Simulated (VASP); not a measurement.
A run of VASP 6.6.1 is set up as follows.

INCAR

```
PREC = Accurate
ENCUT = 600
EDIFF = 1E-6
ISMEAR = -1
SIGMA = 0.08
LREAL = F
LASPH = T
NELM = 120
ALGO = Normal
ISIF = 2
LWAVE = F
LCHARG = F
GGA = CA
NBANDS = 12
GGA_COMPAT = F
```

Contents of KPOINTS:

```
Automatic mesh
0
Gamma
  21 21 21
```

File POSCAR:

```
Cu
1.0
    0.0000000000      1.7589610624      1.7589610624
    1.7589610624      0.0000000000      1.7589610624
    1.7589610624      1.7589610624      0.0000000000
Cu
1
Direct
    0.0000000000      0.0000000000      0.0000000000
```

Potentials or basis: VASP PAW LDA potentials, release 64 (Cu).

Launch:

```console
$ cat potpaw_LDA.64/Cu/POTCAR > POTCAR
$ mpirun -np 1 vasp_std > vasp.out
```

Problem. Predict the band gap on the k mesh.

Solution. Zero (an odd number of electrons rules out a gap without spin polarisation).

Problem. Estimate the pressure.

Solution. 0.9 GPa.

The LDA single point behind this needed 33 s of wall time on one MPI rank of Intel Xeon (Emerald Rapids). The host was shared, so the time is rough.
